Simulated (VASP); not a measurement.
# AlRh (P1) in VASP: further runs

The runs below take AlRh through single point, with LDA.

Program: VASP 6.6.1. These are calculated values, not measurements. Logs are shortened: lines on timing, memory, paths and dates and some standing lists are left out, and cuts for length are marked.

## (1) The cell of the first run

The typed cell holds 2 atoms: a = 2.977 Å, b = 2.977 Å, c = 2.977 Å, α = 90.00°, β = 90.00°, γ = 90.00°.

## (2) Single point, LDA

Input file INCAR:

```
PREC     = Accurate       # precision mode
ENCUT    = 500            # plane-wave cutoff, eV
EDIFF    = 1E-6           # SCF threshold, eV
ISMEAR   = 1              # smearing method
SIGMA    = 0.1            # smearing width, eV
LREAL    = F              # projectors in reciprocal space
LASPH    = T              # aspherical terms in the spheres
NELM     = 120            # most SCF steps
ALGO     = Normal         # electronic algorithm
ISIF     = 2              # what is computed and relaxed
LWAVE    = F              # write WAVECAR
LCHARG   = T              # write CHGCAR
LELF     = T              # ELF
LVHAR    = T            
NBANDS   = 16             # bands
GGA_COMPAT= F
```

Input file KPOINTS:

```
regular mesh
0
Gamma
  7 7 7
```

Input file POSCAR:

```
AlRh
1.0
    2.9773200000      0.0000000000      0.0000000000
    0.0000000000      2.9773200000      0.0000000000
    0.0000000000      0.0000000000      2.9773200000
Al Rh
1 1
Direct
    0.0281400000      0.0348000000      0.9952074506
    0.5135800000      0.4083200000      0.4864700000
```

Potentials or basis: VASP PAW LDA potentials, release 64 (Al, Rh_pv).

On the command line:

```sh
$ cat potpaw_LDA.64/Al/POTCAR potpaw_LDA.64/Rh_pv/POTCAR > POTCAR
$ mpirun -np 1 vasp_std > vasp.out
```

OUTCAR:

```text
PREC = Accurate
   ENCUT = 500
   EDIFF = 1E-6
   ISMEAR = 1
   LREAL = F
   LASPH = T
   NELM = 120
   ISIF = 2

 ion  position               nearest neighbor table
   1  0.028  0.035  0.995-   2 2.34   2 2.37   2 2.39   2 2.42   2 2.78   2 2.80   2 2.82   2 2.85

   2  0.514  0.408  0.486-   1 2.34   1 2.37   1 2.39   1 2.42   1 2.78   1 2.80   1 2.82   1 2.85

  LATTYP: Found a simple cubic cell.
 ALAT       =     2.9773200000

  Lattice vectors:

 A1 = (   2.9773200000,   0.0000000000,   0.0000000000)
 A2 = (   0.0000000000,   2.9773200000,   0.0000000000)
 A3 = (   0.0000000000,   0.0000000000,   2.9773200000)

Analysis of symmetry for initial positions (statically):
=====================================================================
 Subroutine PRICEL returns:
 Original cell was already a primitive cell.

 Routine SETGRP: Setting up the symmetry group for a
 simple cubic supercell.

 Subroutine GETGRP returns: Found  1 space group operations
 (whereof  1 operations were pure point group operations)
 out of a pool of 48 trial point group operations.

The static configuration has the point symmetry C_1 .

Analysis of symmetry for dynamics (positions and initial velocities):
=====================================================================
 Subroutine PRICEL returns:
 Original cell was already a primitive cell.

 Routine SETGRP: Setting up the symmetry group for a
 simple cubic supercell.

 Subroutine GETGRP returns: Found  1 space group operations
 (whereof  1 operations were pure point group operations)
 out of a pool of 48 trial point group operations.

The dynamic configuration has the point symmetry C_1 .

 Subroutine INISYM returns: Found  1 space group operations
 (whereof  1 operations are pure point group operations),
 and found     1 'primitive' translations

----------------------------------------------------------------------------------------

                                     Primitive cell

  volume of cell :      26.3923

  direct lattice vectors                    reciprocal lattice vectors
     2.977320000  0.000000000  0.000000000     0.335872530  0.000000000  0.000000000
     0.000000000  2.977320000  0.000000000     0.000000000  0.335872530  0.000000000
     0.000000000  0.000000000  2.977320000     0.000000000  0.000000000  0.335872530

  length of vectors
     2.977320000  2.977320000  2.977320000     0.335872530  0.335872530  0.335872530

  position of ions in fractional coordinates (direct lattice)
     0.028140000  0.034800000  0.995207451
     0.513580000  0.408320000  0.486470000

  ion indices of the primitive-cell ions
   primitive index   ion index
                 1           1
                 2           2

----------------------------------------------------------------------------------------

 KPOINTS: regular mesh

Automatic generation of k-mesh.
 Grid dimensions read from file:
 generate k-points for:    7    7    7

 Generating k-lattice:

  Cartesian coordinates                     Fractional coordinates (reciprocal lattice)
     0.047981790  0.000000000  0.000000000     0.142857143  0.000000000  0.000000000
     0.000000000  0.047981790  0.000000000     0.000000000  0.142857143  0.000000000
     0.000000000  0.000000000  0.047981790     0.000000000  0.000000000  0.142857143

  Length of vectors
     0.047981790  0.047981790  0.047981790

  Shift w.r.t. Gamma in fractional coordinates (k-lattice)
     0.000000000  0.000000000  0.000000000

 Subroutine IBZKPT returns following result:
 ===========================================

 Found    172 irreducible k-points:

 Following reciprocal coordinates:
            Coordinates               Weight
  0.000000  0.000000  0.000000      1.000000
  0.142857  0.000000  0.000000      2.000000
  0.000000  0.142857  0.000000      2.000000
  0.000000  0.000000  0.142857      2.000000
  0.285714  0.000000  0.000000      2.000000
  0.000000  0.285714  0.000000      2.000000
[... 16 lines left out ...]
  0.000000 -0.285714  0.142857      2.000000
 -0.142857  0.000000  0.285714      2.000000
 [... further k-points ...]
   k-points           NKPTS =    172   k-points in BZ     NKDIM =    172   number of bands    NBANDS=     16
   number of dos      NEDOS =    301   number of ions     NIONS =      2
   total plane-waves  NPLWV =  13824
   dimension x,y,z NGX =    24 NGY =   24 NGZ =   24
   dimension x,y,z NGXF=    48 NGYF=   48 NGZF=   48
   ions per type =               1   1
   NGX,Y,Z   is equivalent  to a cutoff of  13.40, 13.40, 13.40 a.u.
   NGXF,Y,Z  is equivalent  to a cutoff of  26.80, 26.80, 26.80 a.u.
 SYSTEM =  unknown system
   PREC   = accura    normal or accurate (medium, high low for compatibility)
   ISTART =      0    job   : 0-new  1-cont  2-samecut
   ICHARG =      2    charge: 1-file 2-atom 10-const
   ISPIN  =      1    spin polarized calculation?
   LNONCOLLINEAR =      F non collinear calculations
   LSORBIT =      F    spin-orbit coupling
   LASPH  =      T    aspherical Exc in radial PAW
   ENCUT  =  500.0 eV  36.75 Ry    6.06 a.u.   5.43  5.43  5.43*2*pi/ulx,y,z
   NELM   =    120;   NELMIN=  2; NELMDL= -5     # of ELM steps
   EDIFF  = 0.1E-05   stopping-criterion for ELM
   LREAL  =      F    real-space projection
   EDIFFG = 0.1E-04   stopping-criterion for IOM
   NSW    =      0    number of steps for IOM
   IBRION =     -1    ionic relax: 0-MD 1-quasi-New 2-CG
   NFREE  =      0    steps in history (QN), initial steepest desc. (CG)
   ISIF   =      2    stress and relaxation
   ISYM   =      2    0-nonsym 1-usesym 2-fastsym
   POTIM  = 0.5000    time-step for ionic-motion
   TEBEG  =    0.0;   TEEND  =   0.0 temperature during run
   PSTRESS=    0.0 pullay stress
   NELECT =      18.0000    total number of electrons
   NUPDOWN=      -1.0000    fix difference up-down
   EMIN   =  10.00;   EMAX   =-10.00  energy-range for DOS
   EFERMI =   0.00;   METHOD = LEGACY
   ISMEAR =     1;   SIGMA  =   0.10  broadening in eV -4-tet -1-fermi 0-gaus
   EFERMI_NEDOS =   21; number of points for ismear=-14 and -15
   IALGO  =     38    algorithm
   IMIX   =      4    mixing-type and parameters
     AMIX     =   0.40;   BMIX     =  1.00
     AMIX_MAG =   1.60;   BMIX_MAG =  1.00
  volume/ion in A,a.u.               =      13.20        89.05
  Fermi-wavevector in a.u.,A,eV,Ry     =   1.441032  2.723155 28.253476  2.076572
  Thomas-Fermi vector in A             =   2.559709
   LORBIT       =      0    0 simple, 1 ext, 2 COOP (PROOUT), +10 PAW based schemes
   GGA     = CA    functional components
   LHFCALC =     F    Hartree Fock is set to
   AEXX    =    0.0000 exact exchange contribution
   IVDW    =     0    specifies the selected vdW correction
   LEPSILON=     F    determine dielectric tensor
   LRPA    =     F    only Hartree local field effects (RPA)
 non-spin polarized calculation
 Methfessel and Paxton  Order N= 1 SIGMA  =   0.10
  energy-cutoff  :      500.00
  volume of cell :       26.39
 maximum number of plane-waves:       691
 NGX is ok and might be reduce to    24
   NGX = 11   NGY = 11   NGZ = 11

 number of electron      18.0000006 magnetization

 Free energy of the ion-electron system (eV)
  ---------------------------------------------------
  ext. energy  EPLUGINS =         0.00000000
  ---------------------------------------------------
  free energy    TOTEN  =       -14.64827808 eV

  energy without entropy =      -14.64784787  energy(sigma->0) =      -14.64813467

 E-fermi :  11.2947     XC(G=0): -12.8447

 val. band max:       11.2888248322   @ k =   0.2857  -0.4286   0.4286
 cond. band min:      11.6353274043   @ k =   0.0000   0.0000   0.4286
 fundamental gap:      0.3465025720
 Fermi energy:        11.2947408410

 k-point     1 :       0.0000    0.0000    0.0000
  band No.  band energies     occupation
      1     -35.1744      2.00000
      2     -35.1713      2.00000
      3     -35.0670      2.00000
      4       0.6421      2.00000
      5       6.1981      2.00000
      6       6.3680      2.00000
[... 8 lines left out ...]
     15      24.3946      0.00000
     16      28.8974      0.00000

 k-point     2 :       0.1429    0.0000    0.0000
  band No.  band energies     occupation
      1     -35.2020      2.00000
      2     -35.1707      2.00000
      3     -35.0647      2.00000
      4       1.0304      2.00000
      5       6.3195      2.00000
      6       6.4925      2.00000
[... 8 lines left out ...]
     15      25.8059      0.00000
     16      28.3807      0.00000

 k-point     3 :       0.0000    0.1429    0.0000
  band No.  band energies     occupation
      1     -35.1725      2.00000
      2     -35.1690      2.00000
      3     -35.0950      2.00000
      4       1.0146      2.00000
      5       6.3055      2.00000
      6       6.4864      2.00000
[... 8 lines left out ...]
     15      25.4574      0.00000
     16      28.0331      0.00000

 k-point     4 :       0.0000    0.0000    0.1429
  band No.  band energies     occupation
      1     -35.2026      2.00000
      2     -35.1702      2.00000
      3     -35.0646      2.00000
      4       1.0305      2.00000
      5       6.3200      2.00000
      6       6.4923      2.00000
[... 8 lines left out ...]
     15      25.8095      0.00000
     16      28.3635      0.00000
[... 324 lines left out ...]
 k-point    22 :       0.0000    0.1429    0.2857
  band No.  band energies     occupation
      1     -35.2654      2.00000
      2     -35.1628      2.00000
      3     -35.0864      2.00000
      4       2.4485      2.00000
      5       6.4086      2.00000
      6       6.9666      2.00000
[... 8 lines left out ...]
     15      25.7765      0.00000
     16      26.3332      0.00000

 k-point    23 :       0.0000   -0.2857    0.1429
  band No.  band energies     occupation
      1     -35.1948      2.00000
      2     -35.1682      2.00000
      3     -35.1497      2.00000
      4       2.4025      2.00000
      5       6.4814      2.00000
      6       6.7977      2.00000
[... 8 lines left out ...]
     15      25.0633      0.00000
     16      25.8943      0.00000

 k-point    24 :      -0.1429    0.0000    0.2857
  band No.  band energies     occupation
      1     -35.2652      2.00000
      2     -35.1935      2.00000
      3     -35.0568      2.00000
      4       2.4573      2.00000
      5       6.5275      2.00000
      6       6.8398      2.00000
[... 8 lines left out ...]
     15      24.8075      0.00000
     16      26.6126      0.00000

 [... further k-points ...]
[... 5 lines left out ...]
  --------------------------------------------------------------------------------------
  -------------------------------------------------------------------------------------
  Total        1.1496583      0.0619379      1.1666011      0.4326255      0.2602549      0.0423616
  in kB       69.7915431      3.7600255     70.8200835     26.2631124     15.7991219      2.5716189
  external PRESSURE =      48.1238840 kB  Pullay stress =       0.0000000 kB

 VOLUME and BASIS-vectors are now :
 -----------------------------------------------------------------------------
  energy-cutoff  :      500.00
  volume of cell :       26.39
      direct lattice vectors                 reciprocal lattice vectors
     2.977320000  0.000000000  0.000000000     0.335872530  0.000000000  0.000000000
     0.000000000  2.977320000  0.000000000     0.000000000  0.335872530  0.000000000
     0.000000000  0.000000000  2.977320000     0.000000000  0.000000000  0.335872530

 POSITION                                       TOTAL-FORCE (eV/Angst)
 -----------------------------------------------------------------------------------
      0.08378      0.10361      2.96305        -0.399959     -2.325984     -0.241408
      1.52909      1.21570      1.44838         0.399959      2.325984      0.241408
 -----------------------------------------------------------------------------------
    total drift:                               -0.000143      0.000392      0.000224

  FREE ENERGIE OF THE ION-ELECTRON SYSTEM (eV)
  ---------------------------------------------------
  free  energy   TOTEN  =       -14.6482780777 eV

  energy  without entropy=      -14.6478478678  energy(sigma->0) =      -14.64813467
```

Run time: 27 s. Hardware: 1 thread of Intel Xeon 6975P-C, shared host; peak memory 0.18 GiB.

Results:

- Free energy: -14.6483 eV
- Pressure: 4.8 GPa
- Largest force: 2.372 eV/Å
- Band gap on the k mesh: zero (band 9 reaches 12.49 eV, above the bottom of band 10 at 11.20 eV)

Forces on the atoms (eV/Å):
```
Al  -0.400 -2.326 -0.241
Rh   0.400  2.326  0.241
```

Caveat: forces of over 1 eV/Å act on the atoms, so gaps and moduli don't describe the material at rest.

## (3) Single point, LDA

Input file INCAR:

```
SYSTEM = AlRh
PREC = Accurate ; ENCUT = 500
EDIFF = 1E-6 ; ISMEAR = 1
SIGMA = 0.1 ; LREAL = .FALSE.
LASPH = .TRUE. ; NELM = 120
ALGO = Normal ; ISIF = 2
LWAVE = .FALSE. ; LCHARG = .FALSE.
GGA = CA ; NBANDS = 16
GGA_COMPAT = .FALSE.
```

Input file KPOINTS:

```
Automatic mesh
0
G
  7 7 7
  0 0 0
```

Edit POSCAR of step 2 so:

```diff
@@ -8,3 +8,3 @@
 Direct
-    0.0281400000      0.0348000000      0.9952074506
+    0.0281400000      0.0348000000      0.9817725494
     0.5135800000      0.4083200000      0.4864700000
```

Potentials or basis: VASP PAW LDA potentials, release 64 (Al, Rh_pv).

On the command line:

```sh
$ cat potpaw_LDA.64/Al/POTCAR potpaw_LDA.64/Rh_pv/POTCAR > POTCAR
$ mpirun -np 1 vasp_std > vasp.out
```

It took 38 s on 1 thread of Intel Xeon 6975P-C, shared host; peak memory 0.18 GiB.

The run converged. Its results:

* Free energy: -14.6505 eV
* Pressure: 4.8 GPa
* Largest force: 2.359 eV/Å
* Band gap on the k mesh: zero (band 9 reaches 12.48 eV, above the bottom of band 10 at 11.20 eV)

Forces on the atoms (eV/Å):
```
Al  -0.399 -2.322  0.130
Rh   0.399  2.322 -0.130
```

Stress tensor (GPa, compression positive):
```
 6.91  2.63 -0.14
 2.63  0.33 -0.85
-0.14 -0.85  7.06
```

Levels at points of the mesh, in eV from the Fermi level:
```csv
k point,band 5,band 6,band 7,band 8,band 9,band 10,band 11,band 12,band 13,band 14
"(0.00, 0.00, 0.00)",-5.10,-4.93,-1.86,-1.62,-1.62,5.27,5.28,5.45,9.79,10.12
```

Caveat: forces of over 1 eV/Å act on the atoms, so gaps and moduli don't describe the material at rest.

## (4) Single point, LDA

This run uses another cell than the first one, of 13.13 Å³/atom, 0.995 times its volume.

Input file INCAR:

```
SYSTEM = AlRh
PREC     = Accurate       ! precision mode
ENCUT    = 500            ! plane-wave cutoff, eV
EDIFF    = 1E-6           ! SCF threshold, eV
ISMEAR   = 1              ! smearing method
SIGMA    = 0.1            ! smearing width, eV
LREAL    = .FALSE.        ! projectors in reciprocal space
LASPH    = .TRUE.         ! aspherical terms in the spheres
NELM     = 120            ! most SCF steps
ALGO     = Normal         ! electronic algorithm
ISIF     = 2              ! what is computed and relaxed
LWAVE    = .FALSE.        ! write WAVECAR
LCHARG   = .TRUE.         ! write CHGCAR
GGA      = CA             ! functional
LELF     = .TRUE.         ! ELF
LVHAR    = .TRUE.       
NBANDS   = 16             ! bands
GGA_COMPAT= .FALSE.
```

KPOINTS is that of step 3.

Input file POSCAR:

```
AlRh
1.0
    2.9723495066      0.0000000000      0.0000000000
    0.0000000000      2.9723495066      0.0000000000
    0.0000000000      0.0000000000      2.9723495066
Al Rh
1 1
Direct
    0.0281400000      0.0348000000      0.9884900000
    0.5135800000      0.4083200000      0.4864700000
```

On the command line:

```sh
$ cat potpaw_LDA.64/Al/POTCAR potpaw_LDA.64/Rh_pv/POTCAR > POTCAR
$ mpirun -np 1 vasp_std > vasp.out
```

It used 28 s of CPU time on 1 thread of Intel Xeon 6975P-C, on a shared host.

It converged, with:

| Quantity | Value |
| --- | --- |
| Free energy | -14.6468 eV |
| Pressure | 5.9 GPa |
| Largest force | 2.403 eV/Å |
| Band gap on the k mesh | zero (band 9 reaches 12.56 eV, above the bottom of band 10 at 11.28 eV) |

Forces in eV/Å, atoms in the order of the input:
```
Al  -0.406 -2.368 -0.057
Rh   0.406  2.368  0.057
```

Stress tensor (GPa, compression positive):
```
8.11 2.66 0.06
2.66 1.29 0.37
0.06 0.37 8.27
```

Levels at points of the mesh, in eV from the Fermi level:
```csv
k point,band 6,band 7,band 8,band 9,band 10,band 11,band 12,band 13
"(0.00, 0.00, 0.00)",-4.96,-1.87,-1.63,-1.63,5.29,5.30,5.47,9.82
```

Caveat: forces of over 1 eV/Å act on the atoms, so gaps and moduli don't describe the material at rest.

[end of part 1 of 2]
